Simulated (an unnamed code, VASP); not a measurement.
**One calculation of PbS, two programs**

File INCAR:

```
SYSTEM = PbS
ALGO = Normal ; EDIFF = 1E-6
ENCUT = 500 ; GGA = PE
GGA_COMPAT = .False. ; ISIF = 2
ISMEAR = 0 ; LASPH = .True.
LCHARG = .False. ; LREAL = .False.
LWAVE = .False. ; NBANDS = 17
NELM = 120 ; PREC = Accurate
SIGMA = 0.02
```

File KPOINTS:

```
k-points
0
Gamma
  10 10 10
  0 0 0
```

Contents of POSCAR:

```
PbS
1.0
    0.0000000000      3.0044370258      3.0044370258
    3.0044370258      0.0000000000      3.0044370258
    3.0044370258      3.0044370258      0.0000000000
Pb S
1 1
Direct
    0.0000000000      0.0000000000      0.0000000000
    0.5000000000      0.5000000000      0.5000000000
```

Input for the unnamed code:

```yaml
crystal:
  lattice:
    - [0.0, 3.0044370258, 3.0044370258]
    - [3.0044370258, 0.0, 3.0044370258]
    - [3.0044370258, 3.0044370258, 0.0]
  atoms:
    - { symbol: Pb, position: [0.0, 0.0, 0.0] }
    - { symbol: S, position: [0.5, 0.5, 0.5] }
basis:
  ecutwfc: 420
kpoints:
  mp_grid: { grid: [10, 10, 10] }
  band_path:
    path:
      - [[0.0, 0.0, 0.0], [0.5, 0.0, 0.5], [0.625, 0.25, 0.625]]
      - [[0.375, 0.375, 0.75], [0.0, 0.0, 0.0], [0.5, 0.5, 0.5], [0.5, 0.25, 0.75], [0.5, 0.0, 0.5]]
    npoints: 10
hamiltonian:
  xc: pbe
  pseudopotentials: { kind: paw, paw: { folder: soft_1 } }
scf:
  occupations: { method: gaussian, width: 0.02 }
  n_extra_bands: 7
output:
  forces: true
  stress: true
  eigenvalues: true
  write_density: true
  write_potential: true
  elf: true
  volumetric_format: npy
```

Alike in both runs: task single point; functional PBE; k mesh 10 × 10 × 10; occupations gaussian, width 0.02 eV; no spin polarisation.

|  | VASP | unnamed code |
| --- | --- | --- |
| version | VASP 6.6.1 | unnamed code |
| potentials or method | VASP PAW PBE potentials, release 64 (Pb_d, S) | scalar-relativistic, plane waves, PAW |
| plane-wave cutoff (eV) | 500 | 420 |
| valence electrons in the cell | 20 | 20 |

```csv
,VASP,unnamed code,unnamed code less VASP
gap on the k mesh at the Fermi level (eV),0.50,0.50,+0.001
least direct gap on the mesh (eV),0.50,0.50,+0.001
pressure (GPa),-0.1,0.0,+0.07
```

Neither program's run includes spin-orbit coupling.

Run times:

- unnamed code: 1.4 s of wall time on 4 threads of an Intel Xeon Platinum 8259CL (Skylake/Cascade Lake), started by `dft run input.yaml --threads 4 --pin off --max-ram 12288MiB --backend cpu --events-out ev --progress --plain --runs-dir out`.

Each time is that of a single run on a host shared with other jobs, which can slow it. A run may also have computed things that aren't shown. The unnamed code was a development build.
